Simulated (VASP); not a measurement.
Input of a VASP 6.6.1 run:

INCAR

```
SYSTEM = SnO
ALGO = Normal ; DIPOL = 0.5 0.5 0.390
EDIFF = 1E-6 ; ENCUT = 520
GGA = PE ; GGA_COMPAT = .FALSE.
IDIPOL = 3 ; ISIF = 2
ISMEAR = 0 ; IVDW = 12
LASPH = .TRUE. ; LCHARG = .FALSE.
LDIPOL = .TRUE. ; LREAL = .FALSE.
LWAVE = .FALSE. ; NBANDS = 50
NELM = 120 ; NELMDL = -8
PREC = Accurate ; SIGMA = 0.05
```

Contents of KPOINTS:

```
k-points
0
G
  7 7 1
  0 0 0
```

The input POSCAR:

```
SnO
1.0
    3.8201713480      0.0000000000      0.0000000000
    0.0000000000      3.8201713480      0.0000000000
    0.0000000000      0.0000000000     22.2260704682
Sn O
4 4
Direct
    0.5000000000      0.0000000000      0.2024649389
    0.0000000000      0.5000000000      0.3085995928
    0.0000000000      1.0000000000      0.4715458098
    0.5000000000      0.5000000000      0.5776809511
    0.0000000000      0.0000000000      0.2555464064
    0.5000000000      0.5000000000      0.2555901494
    0.5000000000      1.0000000000      0.5245565049
    0.0000000000      0.5000000000      0.5246001156
```

Potentials or basis: VASP PAW PBE potentials, release 64 (Sn_d, O).

Command:

```console
$ cat potpaw_PBE.64/Sn_d/POTCAR potpaw_PBE.64/O/POTCAR > POTCAR
$ mpirun -np 1 vasp_std > vasp.out
```

Estimate the largest force.

0.097 eV/Å.

What does it give for the band gap on the k mesh?

1.95 eV (least direct gap 2.13 eV).

What does it give for the dispersion energy per atom?

-0.162 eV.

Forces in eV/Å, atoms in the order of the input:
```
Sn   0.000  0.000 -0.097
Sn   0.000  0.000  0.097
Sn   0.000  0.000 -0.097
Sn   0.000  0.000  0.097
O    0.000  0.000  0.001
O    0.000  0.000  0.002
O    0.000  0.000 -0.002
O    0.000  0.000 -0.001
```

Caveat: the cell differs from its parent crystal (layers slid over each other, then relaxed in part); spin-orbit coupling is left out, which moves the levels of the heavy elements.

Timing: the PBE+D3(BJ) single point behind this (8 atoms in its input) needed 11 min of wall time on one MPI rank of AMD EPYC 9755. The host was shared with other jobs.
